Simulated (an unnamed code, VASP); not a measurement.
# SnO2 in VASP and in the unnamed code

```
Sn O
1.0
     4.72127    0.00000    0.00000
     0.00000    4.72425    0.00000
     0.00000    0.00000    3.19002
Sn O
2 4
Direct
  0.48941 0.49124 0.49132
  0.01857 0.99884 0.98305
  0.31070 0.31452 0.02533
  0.80809 0.18333 0.49500
  0.19409 0.80785 0.49998
  0.67914 0.70421 0.00532
```

Change from the starting cell: all atoms moved at random, sigma 0.05 Å a component; relaxed back.

Alike in both runs: task relaxation of cell and atoms; functional LDA; k mesh 6 × 6 × 8; occupations gaussian, width 0.05 eV; no spin polarisation.

```csv
,VASP,unnamed code
version,VASP 6.6.1,unnamed code
potentials or method,"VASP PAW LDA potentials, release 64 (Sn_d, O)","scalar-relativistic, plane waves, PAW"
plane-wave cutoff (eV),600,420
valence electrons in the cell,52,52
```

The unnamed code gave:

| Property | Result |
| --- | --- |
| gap on the k mesh at the Fermi level, each at its own relaxed structure (eV) | 1.16 |
| relaxed volume (Å³/atom) | 11.86 |
| relaxed length of the cell vector where the two differ most in proportion (Å) | 3.190 |

Question: What did VASP give for the same quantities?

Answer: gap on the k mesh at the Fermi level, each at its own relaxed structure (eV): 1.15; relaxed volume (Å³/atom): 11.90; relaxed length of the cell vector where the two differ most in proportion (Å): 3.197.

LDA's correlation is that of Perdew and Zunger in VASP and of Perdew and Wang (1992) in the unnamed code.

Time and hardware:

- unnamed code: 178 s of wall time on 1 thread of an AMD EPYC 7R13 (Zen 3), started by `dft run input.yaml --threads 1 --pin off --max-ram 2560MiB --backend cpu --events-out ev --progress --plain --runs-dir out`.

Each run was timed once on a shared host, so it is rough. The unnamed code's time covers its whole relaxation, of 5 steps. The unnamed code was a development build. These times show the scale of the cost.
